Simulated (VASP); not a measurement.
# TaW30 (a cell with a defect) in VASP: further runs, part 3 of 3

VASP 6.6.1.

## 7. Single point, PBE

The input, INCAR:

```
PREC = Accurate ; ENCUT = 400
EDIFF = 1E-6 ; ISMEAR = 1
SIGMA = 0.1 ; LREAL = Auto
LASPH = T ; NELM = 120
ALGO = Normal ; ISIF = 2
LWAVE = F ; LCHARG = F
GGA = PE ; NBANDS = 236
GGA_COMPAT = F
```

The input, KPOINTS:

```
Automatic mesh
0
Gamma
  1 1 1
```

The input, POSCAR:

```
TaW30
1.0
    0.0000000000      6.3684112200      6.3684112200
    6.3684112200      0.0000000000      6.3684112200
    6.3684112200      6.3684112200      0.0000000000
W Ta
30 1
Direct
   -0.0022189208     -0.0022643010     -0.0022595903
    0.1245918287      0.1245671758      0.1245781676
    0.2517407317      0.2517212606      0.2517331945
   -0.0018181929     -0.0018316970      0.5032726200
    0.1254898549      0.1254733673      0.6228944493
    0.2511478836      0.2511273134      0.7430773291
    0.3738361764      0.3737483994      0.8758419184
   -0.0018079863      0.5032363472     -0.0018167797
    0.1255028880      0.6228537798      0.1254895409
    0.2511728506      0.7430489076      0.2511481977
    0.3738024945      0.8758138894      0.3737866350
    0.0061750095      0.4971387510      0.4971564949
    0.1227294333      0.6238038598      0.6238283557
    0.2454418294      0.7504117330      0.7504388983
    0.3744044500      0.8742854862      0.8743481392
    0.5032862027     -0.0018355442     -0.0018336599
    0.6229047345      0.1254781565      0.1254758012
    0.7431056721      0.2511269208      0.2511277059
    0.8758442738      0.3737567217      0.3738236144
    0.4971669370      0.0061565591      0.4971573585
    0.6238434301      0.1226799704      0.6238206615
    0.7504453363      0.2454088541      0.7504484768
    0.8743303954      0.3743775987      0.8743128086
    0.4971547676      0.4971301147      0.0061930674
    0.6238485334      0.6237979714      0.1227221316
    0.7504502041      0.7504338735      0.2454432426
    0.8743761682      0.8742981267      0.3743713962
    0.6249191301      0.6249007582      0.6249228987
    0.7504374066      0.7504012908      0.7504182495
    0.8742280936      0.8742028126      0.8742116060
    0.4954599179      0.4954093558      0.4954569344
```

Potentials or basis: VASP PAW PBE potentials, release 64 (W_sv, Ta_pv).

Command:

```sh
$ cat potpaw_PBE.64/W_sv/POTCAR potpaw_PBE.64/Ta_pv/POTCAR > POTCAR
$ mpirun -np 1 vasp_gam > vasp.out
```

OUTCAR:

```text
PREC = Accurate
   ENCUT = 400
   EDIFF = 1E-6
   ISMEAR = 1
   LREAL = Auto
   LASPH = T
   NELM = 120
   ISIF = 2
   GGA = PE

 ion  position               nearest neighbor table
   1  0.998  0.998  0.998-  30 2.73   5 2.76  17 2.76   9 2.76  15 2.77  27 2.77  23 2.77   2 2.80
                            14 3.15  22 3.15  26 3.15   6 3.23  18 3.23  10 3.23
   2  0.125  0.125  0.125-   8 2.78  16 2.78   4 2.78   1 2.80   3 2.81  18 2.81   6 2.81  10 2.81
                            11 3.17   7 3.17  19 3.17  27 3.19  15 3.19  23 3.19
   3  0.252  0.252  0.252-   9 2.73   5 2.73  17 2.73   7 2.76  19 2.76  11 2.76   2 2.81  24 3.13
                            12 3.13  20 3.13   8 3.23   4 3.23  16 3.23
   4  0.998  0.998  0.503-  30 2.73   5 2.75  21 2.75  13 2.75  19 2.76  11 2.76  27 2.77   2 2.78
                            22 3.15  14 3.15  29 3.16   3 3.23  18 3.23  10 3.23
   5  0.125  0.125  0.623-   3 2.73   6 2.73  12 2.73  20 2.73   4 2.75   1 2.76  22 2.76  14 2.76
                            19 3.18  11 3.18  23 3.19  15 3.19  30 3.20
   6  0.251  0.251  0.743-   5 2.73  13 2.74  21 2.74  23 2.77  15 2.77   7 2.78   2 2.81  31 3.11
                            20 3.13  12 3.13   1 3.23   8 3.23  16 3.23
   7  0.374  0.374  0.876-  16 2.76   8 2.76   3 2.76  22 2.77  14 2.77  24 2.77   6 2.78  31 2.80
                             2 3.17  17 3.18   9 3.18  28 3.20  21 3.20  13 3.20
   8  0.998  0.503  0.998-  30 2.73   9 2.75  25 2.75  13 2.75  19 2.76   7 2.76  23 2.77   2 2.78
                            14 3.15  26 3.15  29 3.16   3 3.23  18 3.23   6 3.23
   9  0.126  0.623  0.125-   3 2.73  10 2.73  24 2.73  12 2.73   8 2.75   1 2.76  14 2.76  26 2.76
[... 31 lines left out ...]
  25  0.624  0.624  0.123-  24 2.72  29 2.74  18 2.74  10 2.74  31 2.74   8 2.75  16 2.75  26 2.76
                            15 3.17  23 3.17  30 3.19  11 3.20  19 3.20
  26  0.750  0.750  0.245-  30 2.73  17 2.76   9 2.76  25 2.76  11 2.77  19 2.77  27 2.77  28 2.79
                            16 3.15   8 3.15   1 3.15  20 3.23  12 3.23  31 3.25
  27  0.874  0.874  0.374-  29 2.77   4 2.77   1 2.77  26 2.77  10 2.77  18 2.77  12 2.77  20 2.77
                            13 3.17  21 3.17  28 3.18   9 3.19  17 3.19   2 3.19
  28  0.625  0.625  0.625-  29 2.77  14 2.79  26 2.79  22 2.79  20 2.80  12 2.80  24 2.80  31 2.86
                            23 3.18  15 3.18  27 3.18   7 3.20  19 3.20  11 3.20
  29  0.750  0.750  0.750-  30 2.73  21 2.74  13 2.74  25 2.74  23 2.77  15 2.77  27 2.77  28 2.77
                            16 3.16   4 3.16   8 3.16  12 3.23  20 3.23  24 3.23
  30  0.874  0.874  0.874-   1 2.73   4 2.73  16 2.73   8 2.73  22 2.73  14 2.73  26 2.73  29 2.73
[... 210 lines left out ...]
   NGX = 29   NGY = 29   NGZ = 29

 number of electron     431.0000058 magnetization

 Free energy of the ion-electron system (eV)
  ---------------------------------------------------
  ext. energy  EPLUGINS =         0.00000000
  ---------------------------------------------------
  free energy    TOTEN  =      -405.99296122 eV

  energy without entropy =     -405.99363177  energy(sigma->0) =     -405.99318474

 E-fermi :  10.3733     XC(G=0): -13.2765

 val. band max:       10.3546400814   @ k =   0.0000   0.0000   0.0000
 cond. band min:      11.2078376992   @ k =   0.0000   0.0000   0.0000
 fundamental gap:      0.8531976178
 Fermi energy:        10.3732865416

 k-point     1 :       0.0000    0.0000    0.0000
  band No.  band energies     occupation
      1     -63.6331      2.00000
      2     -63.4636      2.00000
      3     -63.4249      2.00000
      4     -63.3936      2.00000
      5     -63.3846      2.00000
      6     -63.3846      2.00000
[... 219 lines left out ...]
    226      12.1445     -0.00000
    227      12.1445     -0.00000
 [bands above 227 left out]

------------------------ aborting loop because EDIFF is reached ----------------------------------------

  FORCE on cell =-STRESS in cart. coord.  units (eV):
  Direction    XX          YY          ZZ          XY          YZ          ZX
  --------------------------------------------------------------------------------------
  -------------------------------------------------------------------------------------
  Total      -42.4047290    -42.4053421    -42.4040630     -0.4282670     -0.4279620     -0.4285663
  in kB     -131.5229624   -131.5248642   -131.5208967     -1.3283174     -1.3273717     -1.3292457
  external PRESSURE =    -131.5229078 kB  Pullay stress =       0.0000000 kB

 VOLUME and BASIS-vectors are now :
 -----------------------------------------------------------------------------
  energy-cutoff  :      400.00
  volume of cell :      516.56
      direct lattice vectors                 reciprocal lattice vectors
     0.000000000  6.368411220  6.368411220    -0.078512518  0.078512518  0.078512518
     6.368411220  0.000000000  6.368411220     0.078512518 -0.078512518  0.078512518
     6.368411220  6.368411220  0.000000000     0.078512518  0.078512518 -0.078512518

 POSITION                                       TOTAL-FORCE (eV/Angst)
 -----------------------------------------------------------------------------------
     12.70801     12.70830     12.70827         0.001521      0.002126      0.000087
      1.58666      1.58682      1.58675        -0.002757     -0.001463     -0.001792
      3.20621      3.20633      3.20625        -0.000193      0.002407     -0.000290
      9.56179      9.56188     12.71358        -0.004827     -0.002060     -0.006438
      4.76591      4.76602      1.59824         0.002514      0.004770     -0.000293
      6.33150      6.33163      3.19870        -0.003714     -0.002828      0.001285
[... 23 lines left out ...]
     11.13462     11.13478     11.13473         0.003524      0.005398      0.002652
      6.31024      6.31057      6.31026        -0.022309     -0.021678     -0.020688
 -----------------------------------------------------------------------------------
    total drift:                                0.025708      0.025628      0.026379

  FREE ENERGIE OF THE ION-ELECTRON SYSTEM (eV)
  ---------------------------------------------------
  free  energy   TOTEN  =      -405.9929612198 eV

  energy  without entropy=     -405.9936317696  energy(sigma->0) =     -405.99318474
```

OSZICAR:

```text
N       E                     dE             d eps       ncg     rms          rms(c)
DAV:   1     0.748628206071E+04    0.74863E+04   -0.24198E+05   520   0.189E+03
DAV:   2     0.379092878309E+03   -0.71072E+04   -0.70194E+04   472   0.695E+02
DAV:   3    -0.349637262063E+03   -0.72873E+03   -0.68487E+03   572   0.184E+02
DAV:   4    -0.418389780194E+03   -0.68753E+02   -0.62963E+02   560   0.406E+01
DAV:   5    -0.421772014569E+03   -0.33822E+01   -0.33024E+01   560   0.818E+00    0.111E+02
DAV:   6    -0.409118376205E+03    0.12654E+02   -0.23261E+01   520   0.151E+01    0.451E+01
DAV:   7    -0.406483996818E+03    0.26344E+01   -0.14607E+01   560   0.138E+01    0.518E+00
DAV:   8    -0.406037110598E+03    0.44689E+00   -0.37263E+00   576   0.692E+00    0.242E+00
DAV:   9    -0.406007881441E+03    0.29229E-01   -0.42097E-01   576   0.231E+00    0.143E+00
DAV:  10    -0.405995540152E+03    0.12341E-01   -0.15967E-01   584   0.157E+00    0.725E-01
DAV:  11    -0.405994242984E+03    0.12972E-02   -0.65189E-02   568   0.807E-01    0.383E-01
DAV:  12    -0.405993102457E+03    0.11405E-02   -0.16883E-02   592   0.457E-01    0.133E-01
DAV:  13    -0.405993015128E+03    0.87329E-04   -0.21167E-03   584   0.182E-01    0.639E-02
DAV:  14    -0.405992984592E+03    0.30536E-04   -0.35014E-04   584   0.693E-02    0.471E-02
DAV:  15    -0.405992969070E+03    0.15523E-04   -0.64222E-05   576   0.314E-02    0.242E-02
DAV:  16    -0.405992963049E+03    0.60205E-05   -0.10334E-05   560   0.148E-02    0.703E-03
DAV:  17    -0.405992961638E+03    0.14108E-05   -0.16140E-06   280   0.567E-03    0.263E-03
DAV:  18    -0.405992961220E+03    0.41870E-06   -0.76363E-07   272   0.327E-03
   1 F= -.40599296E+03 E0= -.40599318E+03  d E =0.670550E-03
```

Wall time 7.4 min (1 thread of Intel Xeon 8259CL, shared host); peak memory 0.49 GiB.

Results:

| Property | Result |
| --- | --- |
| Free energy | -405.9930 eV |
| Pressure | -13.2 GPa |
| Largest force | 0.037 eV/Å |
| Band gap on the k mesh | zero (an odd number of electrons rules out a gap without spin polarisation) |

Forces on the atoms (eV/Å):
```
W    0.002  0.002  0.000
W   -0.003 -0.001 -0.002
W    0.000  0.002  0.000
W   -0.005 -0.002 -0.006
W    0.003  0.005  0.000
W   -0.004 -0.003  0.001
W   -0.003 -0.008  0.005
W   -0.002 -0.006 -0.002
W    0.005 -0.001  0.005
W   -0.003  0.000 -0.004
W   -0.003  0.005 -0.003
W   -0.013  0.007  0.007
W    0.004  0.004  0.005
W   -0.010  0.009  0.009
W    0.006  0.000  0.002
W   -0.006 -0.002 -0.005
W    0.000  0.006  0.003
W    0.001 -0.003 -0.005
W    0.005 -0.007 -0.003
W    0.006 -0.013  0.006
W    0.005  0.004  0.005
W    0.008 -0.010  0.009
W    0.002  0.007  0.001
W    0.006  0.006 -0.011
W    0.005  0.004  0.005
W    0.006  0.007 -0.011
W    0.003  0.001  0.005
W    0.013  0.013  0.013
W   -0.011 -0.010 -0.011
W    0.004  0.005  0.003
Ta  -0.022 -0.022 -0.021
```

Caveat: the k points lie up to 0.85 Å⁻¹ apart, too coarse for converged energies and pressures of a metal; spin-orbit coupling is left out, which moves the levels of the heavy elements.
